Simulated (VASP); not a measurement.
Input of a VASP 6.6.1 run:

File INCAR:

```
SYSTEM = TaN
ALGO     = Fast           ! electronic algorithm
EDIFF    = 1E-7           ! SCF threshold, eV
ENCUT    = 520            ! plane-wave cutoff, eV
GGA      = PE             ! functional
ISIF     = 2              ! what is computed and relaxed
ISMEAR   = 0              ! smearing method
LASPH    = .TRUE.         ! aspherical terms in the spheres
LCHARG   = .TRUE.         ! write CHGCAR
LELF     = .TRUE.         ! ELF
LREAL    = .FALSE.        ! projectors in reciprocal space
LVHAR    = .TRUE.       
LWAVE    = .FALSE.        ! write WAVECAR
NBANDS   = 24             ! bands
NELM     = 60             ! most SCF steps
PREC     = Accurate       ! precision mode
SIGMA    = 0.15           ! smearing width, eV
```

File KPOINTS:

```
k-points
0
G
  15 15 8
  0 0 0
```

The input POSCAR:

```
TaN
1.0
    3.0337489470      0.0000000000      0.0000000000
   -1.5168744735      3.0367535773      0.0000000000
    0.0000000000      0.0000000000      5.6449359399
Ta N
2 2
Direct
    0.3333333333      0.6666666667      0.0304880884
    0.6666666667      0.3333333333      0.5304880884
    0.3333333333      0.6666666667      0.3545119116
    0.6666666667      0.3333333333      0.8545119116
```

Potentials or basis: VASP PAW PBE potentials, release 64 (Ta_pv, N).

The run is started by

```console
$ cat potpaw_PBE.64/Ta_pv/POTCAR potpaw_PBE.64/N/POTCAR > POTCAR
$ mpirun -np 1 vasp_std > vasp.out
```

Q: What does it give for the band gap on the k mesh?

A: Zero (bands 16 and 17 overlap by 0.96 eV).

Q: What does it give for the largest force?

A: 3.454 eV/Å.

Q: Predict the pressure.

A: 16.7 GPa.

Stress tensor (GPa, compression positive):
```
 13.80   0.00   0.00
  0.00 -14.99   0.00
  0.00   0.00  51.19
```

Caveat: the cell differs from its parent crystal (strain +e along x and -e along y -0.0750, strain +e along z and -e/2 along x and y -0.0750); the stress differs along the axes, from -15 to 51 GPa; spin-orbit coupling is left out, which moves the levels of the heavy elements; forces of over 1 eV/Å act on the atoms, so gaps and moduli don't describe the material at rest.

The PBE single point behind this (4 atoms in its input) took 8.6 min of wall time on one MPI rank of virtual AMD Turin. The host was shared, so the time is rough.
